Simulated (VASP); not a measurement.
Write the native input for VASP 6.6.1 that does the following.

```
Task                   : single point
Functional             : r2SCAN
Potentials or basis    : VASP PAW PBE potentials, release 64 (Te, Pb_d)
Cutoff                 : 550 eV
k mesh                 : 6 × 6 × 6
Occupations            : gaussian, width 0.05 eV
Spin                   : no spin polarisation
Dipole correction      : no
Further INCAR settings : ALGO = Normal; EDIFF = 1e-06; NBANDS = 17
```

The system is TePb.

```xyz
2
Lattice="0.0000 3.1314 3.1314 3.1314 0.0000 3.1314 3.1314 3.1314 0.0000" Properties=species:S:1:pos:R:3 pbc="T T T"
Te    3.1314    3.1314    3.1314
Pb    0.0000    0.0000    0.0000
```

The input as run:

POSCAR

```
TePb
1.0
    0.0000000000      3.1314026633      3.1314026633
    3.1314026633      0.0000000000      3.1314026633
    3.1314026633      3.1314026633      0.0000000000
Te Pb
1 1
Direct
    0.5000000000      0.5000000000      0.5000000000
    0.0000000000      0.0000000000      0.0000000000
```

INCAR.step1

```
SYSTEM = TePb
PREC = Accurate
ENCUT = 550
ISMEAR = 0
SIGMA = 0.05
LREAL = .False.
LASPH = .True.
NELM = 120
NBANDS = 17
GGA = PE
ALGO = Normal
EDIFF = 1E-5
LWAVE = .True.
LCHARG = .False.
GGA_COMPAT = .False.
```

INCAR.step2

```
SYSTEM = TePb
PREC = Accurate
ENCUT = 550
EDIFF = 1E-6
ISMEAR = 0
SIGMA = 0.05
LREAL = .False.
LASPH = .True.
NELM = 120
ALGO = Normal
ISIF = 2
LWAVE = .False.
LCHARG = .True.
METAGGA = R2SCAN
LMIXTAU = .True.
LELF = .True.
LVHAR = .True.
NBANDS = 17
ISTART = 1
GGA_COMPAT = .False.
```

KPOINTS

```
Automatic mesh
0
Gamma
  6 6 6
  0 0 0
```

Potentials or basis: VASP PAW PBE potentials, release 64 (Te, Pb_d).

Launch:

```bash
$ cat potpaw_PBE.64/Te/POTCAR potpaw_PBE.64/Pb_d/POTCAR > POTCAR
$ cp INCAR.step1 INCAR
$ mpirun -np 1 vasp_std > vasp.out
$ cp INCAR.step2 INCAR
$ mpirun -np 1 vasp_std > vasp.out
```

It gave:

```yaml
Pressure: 7.2 GPa
Band_gap_on_the_k_mesh: 0.78 eV
```

Caveat: the cell stands under pressure; the PAW data sets were made with another functional, which shifts forces and pressure a little; spin-orbit coupling is left out, which moves the levels of the heavy elements.

It took 68 s on 1 thread of Intel(R) Xeon(R) Processor (Emerald Rapids) (shared host), peak memory 0.22 GiB.
